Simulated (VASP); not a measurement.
# TePdS in VASP: notebook

Aim: see how the results for TePdS move with the level of theory and the settings. Levels: r2SCAN0, LDA, PBEsol, r2SCAN. Tasks: single point.

All numbers are computed with VASP 6.6.1; they aren't measurements. Logs are shortened: lines on timing, memory, paths and dates and some standing lists are left out, and cuts for length are marked.

### Step 1. The cell of the first run

The cell holds a slab with vacuum, 3 atoms: a = 3.989 Å, b = 3.989 Å, c = 30.655 Å, α = 90.00°, β = 90.00°, γ = 120.00°.

### Step 2. Single point, r2SCAN0

POSCAR reads:

```
TePdS
1.0
    3.9885839222      0.0000000000      0.0000000000
   -1.9942919611      3.4542150017      0.0000000000
    0.0000000000      0.0000000000     30.6553102384
Pd S Te
1 1 1
Direct
    0.3333333333      0.6666666667      0.2943292220
    0.6666666667      0.3333333333      0.3331504490
    0.6666666667      0.3333333333      0.2532812735
```

INCAR.step1 reads:

```
PREC = Accurate
ENCUT = 520
EDIFF = 1E-5
ISMEAR = 0
SIGMA = 0.01
LREAL = F
LASPH = T
NELM = 80
ALGO = Normal
ISIF = 2
LWAVE = T
LCHARG = F
LDIPOL = T
IDIPOL = 3
DIPOL = 0.5 0.5 0.294
GGA = PE
NBANDS = 18
```

INCAR.step2 reads:

```
PREC = Accurate
ENCUT = 520
EDIFF = 1E-7
ISMEAR = 0
SIGMA = 0.01
LREAL = F
LASPH = T
NELM = 80
ALGO = Normal
ISIF = 2
LWAVE = F
LCHARG = F
LDIPOL = T
IDIPOL = 3
DIPOL = 0.5 0.5 0.294
METAGGA = R2SCAN
LHFCALC = T
AEXX = 0.25
LMIXTAU = T
PRECFOCK = Normal
ISTART = 1
NBANDS = 18
```

KPOINTS reads:

```
Automatic mesh
0
Gamma
  6 6 1
```

Potentials or basis: VASP PAW PBE potentials, release 64 (Pd, S, Te).

Command:

```bash
$ cat potpaw_PBE.64/Pd/POTCAR potpaw_PBE.64/S/POTCAR potpaw_PBE.64/Te/POTCAR > POTCAR
$ cp INCAR.step1 INCAR
$ mpirun -np 1 vasp_std > vasp.out
$ cp INCAR.step2 INCAR
$ mpirun -np 1 vasp_std > vasp.out
```

OUTCAR:

```text
PREC = Accurate
   ENCUT = 520
   EDIFF = 1E-7
   ISMEAR = 0
   LREAL = F
   LASPH = T
   NELM = 80
   ISIF = 2
   METAGGA = R2SCAN
   LHFCALC = T
   AEXX = 0.25
   PRECFOCK = Normal
   ISTART = 1

 ion  position               nearest neighbor table
   1  0.333  0.667  0.294-   2 2.59   2 2.59   2 2.59   3 2.62   3 2.62   3 2.62
   2  0.667  0.333  0.333-   3 2.45   1 2.59   1 2.59   1 2.59
   3  0.667  0.333  0.253-   2 2.45   1 2.62   1 2.62   1 2.62

  LATTYP: Found a hexagonal cell.
 ALAT       =     3.9885839222
 C/A-ratio  =     7.6857628763

  Lattice vectors:

 A1 = (   3.9885839222,   0.0000000000,   0.0000000000)
 A2 = (  -1.9942919611,   3.4542150017,   0.0000000000)
 A3 = (   0.0000000000,   0.0000000000,  30.6553102384)

Analysis of symmetry for initial positions (statically):
=====================================================================
 Subroutine PRICEL returns:
 Original cell was already a primitive cell.

 Routine SETGRP: Setting up the symmetry group for a
 hexagonal supercell.

 Subroutine GETGRP returns: Found  6 space group operations
 (whereof  6 operations were pure point group operations)
 out of a pool of 24 trial point group operations.

The static configuration has the point symmetry C_3v.

Analysis of symmetry for dynamics (positions and initial velocities):
=====================================================================
 Subroutine PRICEL returns:
 Original cell was already a primitive cell.

 Routine SETGRP: Setting up the symmetry group for a
 hexagonal supercell.

 Subroutine GETGRP returns: Found  6 space group operations
 (whereof  6 operations were pure point group operations)
 out of a pool of 24 trial point group operations.

The dynamic configuration has the point symmetry C_3v.

 Subroutine INISYM returns: Found  6 space group operations
 (whereof  6 operations are pure point group operations),
 and found     1 'primitive' translations

----------------------------------------------------------------------------------------

                                     Primitive cell

  volume of cell :     422.3513

  direct lattice vectors                    reciprocal lattice vectors
     3.988583922  0.000000000  0.000000000     0.250715547  0.144750689  0.000000000
    -1.994291961  3.454215002  0.000000000     0.000000000  0.289501377  0.000000000
     0.000000000  0.000000000 30.655310238     0.000000000  0.000000000  0.032620776

  length of vectors
     3.988583922  3.988583922 30.655310238     0.289501377  0.289501377  0.032620776

  position of ions in fractional coordinates (direct lattice)
     0.333333333  0.666666667  0.294329222
     0.666666667  0.333333333  0.333150449
     0.666666667  0.333333333  0.253281274

  ion indices of the primitive-cell ions
   primitive index   ion index
                 1           1
                 2           2
                 3           3

----------------------------------------------------------------------------------------

 KPOINTS: Automatic mesh

Automatic generation of k-mesh.
 Grid dimensions read from file:
 generate k-points for:    6    6    1

 Generating k-lattice:

  Cartesian coordinates                     Fractional coordinates (reciprocal lattice)
     0.041785925  0.024125115  0.000000000     0.166666667  0.000000000  0.000000000
     0.000000000  0.048250230  0.000000000     0.000000000  0.166666667  0.000000000
     0.000000000  0.000000000  0.032620776     0.000000000  0.000000000  1.000000000

  Length of vectors
     0.048250230  0.048250230  0.032620776

  Shift w.r.t. Gamma in fractional coordinates (k-lattice)
     0.000000000  0.000000000  0.000000000

 Subroutine IBZKPT returns following result:
 ===========================================

 Found      7 irreducible k-points:

 Following reciprocal coordinates:
            Coordinates               Weight
  0.000000  0.000000  0.000000      1.000000
  0.166667 -0.000000  0.000000      6.000000
  0.333333 -0.000000  0.000000      6.000000
  0.500000 -0.000000  0.000000      3.000000
  0.166667  0.166667  0.000000      6.000000
  0.333333  0.166667  0.000000     12.000000
  0.333333  0.333333  0.000000      2.000000
   k-points           NKPTS =      7   k-points in BZ     NKDIM =     36   number of bands    NBANDS=     18
   number of dos      NEDOS =    301   number of ions     NIONS =      3
   total plane-waves  NPLWV = 216000
   dimension x,y,z NGX =    30 NGY =   30 NGZ =  240
   dimension x,y,z NGXF=    60 NGYF=   60 NGZF=  480
   ions per type =               1   1   1
   NGX,Y,Z   is equivalent  to a cutoff of  12.50, 12.50, 13.02 a.u.
   NGXF,Y,Z  is equivalent  to a cutoff of  25.01, 25.01, 26.03 a.u.
 SYSTEM =  unknown system
   PREC   = accura    normal or accurate (medium, high low for compatibility)
   ISTART =      1    job   : 0-new  1-cont  2-samecut
   ICHARG =      0    charge: 1-file 2-atom 10-const
   ISPIN  =      1    spin polarized calculation?
   LNONCOLLINEAR =      F non collinear calculations
   LSORBIT =      F    spin-orbit coupling
   LASPH  =      T    aspherical Exc in radial PAW
   ENCUT  =  520.0 eV  38.22 Ry    6.18 a.u.   7.42  7.42 57.00*2*pi/ulx,y,z
   NELM   =     80;   NELMIN=  2; NELMDL=  0     # of ELM steps
   EDIFF  = 0.1E-06   stopping-criterion for ELM
   LREAL  =      F    real-space projection
   EDIFFG = 0.1E-05   stopping-criterion for IOM
   NSW    =      0    number of steps for IOM
   IBRION =     -1    ionic relax: 0-MD 1-quasi-New 2-CG
   NFREE  =      0    steps in history (QN), initial steepest desc. (CG)
   ISIF   =      2    stress and relaxation
   ISYM   =      3    0-nonsym 1-usesym 2-fastsym
   POTIM  = 0.5000    time-step for ionic-motion
   TEBEG  =    0.0;   TEEND  =   0.0 temperature during run
   PSTRESS=    0.0 pullay stress
   NELECT =      22.0000    total number of electrons
   NUPDOWN=      -1.0000    fix difference up-down
   EMIN   =  10.00;   EMAX   =-10.00  energy-range for DOS
   EFERMI =   0.00;   METHOD = LEGACY
   ISMEAR =     0;   SIGMA  =   0.01  broadening in eV -4-tet -1-fermi 0-gaus
   EFERMI_NEDOS =   21; number of points for ismear=-14 and -15
   IALGO  =     38    algorithm
   IMIX   =      1    mixing-type and parameters
     AMIX     =   0.40;   BMIX     =  1.00
     AMIX_MAG =   1.60;   BMIX_MAG =  1.00
  volume/ion in A,a.u.               =     140.78       950.06
  Fermi-wavevector in a.u.,A,eV,Ry     =   0.611399  1.155376  5.085970  0.373808
  Thomas-Fermi vector in A             =   1.667309
   LORBIT       =      0    0 simple, 1 ext, 2 COOP (PROOUT), +10 PAW based schemes
   METAGGA = R2SCAN    functional components
   LHFCALC =     T    Hartree Fock is set to
   PRECFOCK=normal    Normal, Fast or Accurate (Low or Medium for compatibility)
   ENCUT4O =  -1.0   cutoff for four orbital integrals eV
   NKREDX  =     1    reduce k-point grid by
   NKREDY  =     1    reduce k-point grid by
   NKREDZ  =     1    reduce k-point grid by
   AEXX    =    0.2500 exact exchange contribution
   HFSCREEN=    0.0000 screening length (either q_TF or 0.3 A-1)
   HFSCREENC=   0.0000 screening length for correlation (either q_TF or 0.3 A-1)
   ENCUTFOCK=  -1.0 apply spherical cutoff to Coloumb kernel
   IVDW    =     0    specifies the selected vdW correction
   LEPSILON=     F    determine dielectric tensor
   LRPA    =     F    only Hartree local field effects (RPA)
 non-spin polarized calculation
 Gauss-broadening in eV      SIGMA  =   0.01
  energy-cutoff  :      520.00
  volume of cell :      422.35
 maximum number of plane-waves:     11435
 NGX is ok and might be reduce to    30
  NGX = 24; NGY = 24; NGZ =180

 number of electron      22.0000002 magnetization

 dipolmoment           0.000000      0.000000      0.118128 electrons x Angstroem

 Free energy of the ion-electron system (eV)
  ---------------------------------------------------
  ext. energy  EPLUGINS =         0.00000000
  ---------------------------------------------------
  free energy    TOTEN  =       -50.07281137 eV

  energy without entropy =      -50.07281137  energy(sigma->0) =      -50.07281137

 E-fermi :  -2.2813     XC(G=0):  -1.6610

 val. band max:       -2.3238405236   @ k =   0.0000   0.0000   0.0000
 cond. band min:      -1.7618284136   @ k =   0.3333   0.3333   0.0000
 fundamental gap:      0.5620121100
 Fermi energy:        -2.2812788333

 k-point     1 :       0.0000    0.0000    0.0000
  band No.  band energies     occupation
      1     -19.7669      2.00000
      2     -16.1049      2.00000
      3      -9.6832      2.00000
      4      -9.2617      2.00000
      5      -9.2617      2.00000
      6      -7.6326      2.00000
      7      -7.6326      2.00000
      8      -5.9723      2.00000
      9      -3.6214      2.00000
     10      -3.6214      2.00000
     11      -2.3238      2.00000
     12      -1.2723      0.00000
     13      -1.2723      0.00000
     14       0.6737      0.00000
     15       0.9978      0.00000
     16       1.4483      0.00000
     17       2.1664      0.00000
     18       2.6719      0.00000

 k-point     2 :       0.1667   -0.0000    0.0000
  band No.  band energies     occupation
      1     -19.6268      2.00000
      2     -15.9996      2.00000
      3      -9.6751      2.00000
      4      -9.2422      2.00000
      5      -9.0611      2.00000
      6      -7.8043      2.00000
      7      -7.6738      2.00000
      8      -6.1765      2.00000
      9      -4.5384      2.00000
     10      -4.0504      2.00000
     11      -3.2696      2.00000
     12      -1.2956      0.00000
     13      -1.2568      0.00000
     14       1.1599      0.00000
     15       1.6735      0.00000
     16       2.0645      0.00000
     17       2.5129      0.00000
     18       3.0382      0.00000

 k-point     3 :       0.3333   -0.0000    0.0000
  band No.  band energies     occupation
      1     -19.3309      2.00000
      2     -15.7604      2.00000
      3      -9.9077      2.00000
      4      -8.8866      2.00000
      5      -8.5473      2.00000
      6      -8.1108      2.00000
      7      -7.7870      2.00000
      8      -6.8402      2.00000
      9      -5.7675      2.00000
     10      -5.0997      2.00000
     11      -4.6698      2.00000
     12      -1.0874      0.00000
     13      -0.4181      0.00000
     14       2.0845      0.00000
     15       2.3789      0.00000
     16       2.7446      0.00000
     17       3.3073      0.00000
     18       3.8801      0.00000

 k-point     4 :       0.5000   -0.0000    0.0000
  band No.  band energies     occupation
      1     -19.1745      2.00000
      2     -15.6199      2.00000
      3     -10.0284      2.00000
      4      -8.7774      2.00000
      5      -8.2728      2.00000
      6      -8.1450      2.00000
      7      -7.8232      2.00000
      8      -7.0954      2.00000
      9      -6.3307      2.00000
     10      -5.7278      2.00000
     11      -5.1638      2.00000
     12      -0.9589      0.00000
     13       0.1588      0.00000
     14       2.0811      0.00000
     15       2.8850      0.00000
     16       3.9340      0.00000
     17       4.0651      0.00000
     18       4.4600      0.00000

 k-point     5 :       0.1667    0.1667    0.0000
  band No.  band energies     occupation
      1     -19.4077      2.00000
      2     -15.8249      2.00000
      3      -9.7875      2.00000
      4      -9.0266      2.00000
      5      -8.6807      2.00000
      6      -8.2059      2.00000
      7      -7.5522      2.00000
      8      -6.6319      2.00000
      9      -5.5138      2.00000
     10      -4.9748      2.00000
     11      -4.3284      2.00000
     12      -1.4892      0.00000
     13      -0.5576      0.00000
     14       1.8497      0.00000
     15       2.3775      0.00000
     16       3.0645      0.00000
     17       3.4692      0.00000
     18       3.6913      0.00000

 k-point     6 :       0.3333    0.1667    0.0000
  band No.  band energies     occupation
      1     -19.1778      2.00000
      2     -15.6215      2.00000
      3      -9.8011      2.00000
      4      -8.7626      2.00000
      5      -8.6436      2.00000
      6      -8.1947      2.00000
      7      -7.4019      2.00000
      8      -7.0264      2.00000
      9      -6.7082      2.00000
     10      -5.6639      2.00000
     11      -5.2602      2.00000
     12      -1.4827      0.00000
     13       0.1571      0.00000
     14       2.8237      0.00000
     15       3.3853      0.00000
     16       3.7699      0.00000
     17       4.0236      0.00000
     18       4.5944      0.00000

 k-point     7 :       0.3333    0.3333    0.0000
  band No.  band energies     occupation
      1     -19.1017      2.00000
      2     -15.5468      2.00000
      3      -9.2781      2.00000
      4      -9.1296      2.00000
      5      -8.5870      2.00000
      6      -8.3458      2.00000
      7      -7.4500      2.00000
      8      -7.3522      2.00000
      9      -6.3896      2.00000
     10      -6.0273      2.00000
     11      -5.8154      2.00000
     12      -1.7618      0.00000
     13       0.4237      0.00000
     14       3.4301      0.00000
     15       3.6442      0.00000
     16       4.9636      0.00000
     17       5.0333      0.00000
     18       5.0883      0.00000

------------------------ aborting loop because EDIFF is reached ----------------------------------------

 vacuum level on the upper side and lower side of the slab       (xc-potential included)         0.739        -0.794

  FORCE on cell =-STRESS in cart. coord.  units (eV):
  Direction    XX          YY          ZZ          XY          YZ          ZX
  --------------------------------------------------------------------------------------
  -------------------------------------------------------------------------------------
  Total       -0.9107435     -0.9107435     -1.3690989      0.0000000      0.0000000     -0.0000000
  in kB       -3.4548789     -3.4548789     -5.1936371      0.0000000      0.0000000     -0.0000000
  external PRESSURE =      -4.0344649 kB  Pullay stress =       0.0000000 kB

 VOLUME and BASIS-vectors are now :
 -----------------------------------------------------------------------------
  energy-cutoff  :      520.00
  volume of cell :      422.35
      direct lattice vectors                 reciprocal lattice vectors
     3.988583922  0.000000000  0.000000000     0.250715547  0.144750689  0.000000000
    -1.994291961  3.454215002  0.000000000     0.000000000  0.289501377  0.000000000
     0.000000000  0.000000000 30.655310238     0.000000000  0.000000000  0.032620776

 POSITION                                       TOTAL-FORCE (eV/Angst)
 -----------------------------------------------------------------------------------
     -0.00000      2.30281      9.02275         0.000000      0.000000      0.004003
      1.99429      1.15141     10.21283        -0.000000     -0.000000     -0.556738
      1.99429      1.15141      7.76442        -0.000000     -0.000000      0.552734
 -----------------------------------------------------------------------------------
    total drift:                                0.000000     -0.000000     -0.000256

  FREE ENERGIE OF THE ION-ELECTRON SYSTEM (eV)
  ---------------------------------------------------
  free  energy   TOTEN  =       -50.0728113721 eV

  energy  without entropy=      -50.0728113721  energy(sigma->0) =      -50.07281137

 vacuum level on the upper side and lower side of the slab         2.518         0.948
```

It took 70 min on 1 thread of Intel Xeon 8259CL, shared host; peak memory 0.67 GiB.

What came out:

| Property | Result |
| --- | --- |
| Free energy | -50.0728 eV |
| Largest force | 0.557 eV/Å |
| Band gap on the k mesh | 0.56 eV (least direct gap 1.05 eV) |

Forces in eV/Å, atoms in the order of the input:
```
Pd   0.000  0.000  0.004
S    0.000  0.000 -0.557
Te   0.000  0.000  0.553
```

Levels at points of the mesh, in eV from the valence-band top:
```tsv
k point	band 9	band 10	band 11	band 12	band 13	band 14
(0.00, 0.00, 0.00)	-1.30	-1.30	0.00	1.05	1.05	3.00
(0.50, 0.00, 0.00)	-4.01	-3.40	-2.84	1.36	2.48	4.40
```

Caveat: the PAW data sets were made with another functional, which shifts forces and pressure a little; spin-orbit coupling is left out, which moves the levels of the heavy elements.

### Step 3. Single point, LDA

This run uses another cell than the first one.

INCAR reads:

```
SYSTEM = TePdS
PREC     = Accurate       ! precision mode
ENCUT    = 520            ! plane-wave cutoff, eV
EDIFF    = 1E-7           ! SCF threshold, eV
ISMEAR   = -1             ! smearing method
SIGMA    = 0.02           ! smearing width, eV
LREAL    = .False.        ! projectors in reciprocal space
LASPH    = .True.         ! aspherical terms in the spheres
NELM     = 60             ! most SCF steps
ALGO     = Normal         ! electronic algorithm
ISIF     = 2              ! what is computed and relaxed
LWAVE    = .False.        ! write WAVECAR
LCHARG   = .True.         ! write CHGCAR
LDIPOL   = .True.       
IDIPOL   = 3            
DIPOL    = 0.5 0.5 0.294
LELF     = .True.         ! ELF
LVHAR    = .True.       
LVACPOTAV= .True.       
NBANDS   = 18             ! bands
```

KPOINTS reads:

```
Automatic mesh
0
Gamma
  6 6 1
  0 0 0
```

POSCAR reads:

```
TePdS
1.0
    3.8761120423      0.0000000000      0.0000000000
   -1.9380560211      3.3568114965      0.0000000000
    0.0000000000      0.0000000000     30.6553102384
Pd S Te
1 1 1
Direct
    0.3333333333      0.6666666667      0.2952273309
    0.6666666667      0.3333333333      0.3329496225
    0.6666666667      0.3333333333      0.2525839911
```

Potentials or basis: VASP PAW LDA potentials, release 64 (Pd, S, Te).

Command:

```bash
$ cat potpaw_LDA.64/Pd/POTCAR potpaw_LDA.64/S/POTCAR potpaw_LDA.64/Te/POTCAR > POTCAR
$ mpirun -np 1 vasp_std > vasp.out
```

Run time: 67 s. Hardware: 1 thread of AMD EPYC 9R45 (Zen 5), shared host; peak memory 0.38 GiB.

The run converged. Its results:

- Free energy: -14.7582 eV
- Largest force: 0.006 eV/Å
- Band gap on the k mesh: 0.22 eV (least direct gap 0.75 eV)

Forces on the atoms (eV/Å):
```
Pd   0.000  0.000 -0.003
S    0.000  0.000  0.006
Te   0.000  0.000 -0.004
```

Levels at points of the mesh, in eV from the valence-band top:
| k point | band 9 | band 10 | band 11 | band 12 | band 13 | band 14 |
| --- | --- | --- | --- | --- | --- | --- |
| (0.00, 0.00, 0.00) | -0.15 | 0.00 | 0.00 | 0.97 | 0.97 | 2.37 |
| (0.50, 0.00, 0.00) | -2.59 | -2.03 | -1.99 | 1.12 | 1.66 | 3.56 |

Caveat: spin-orbit coupling is left out, which moves the levels of the heavy elements.

(Continued in part 2 of 2.)
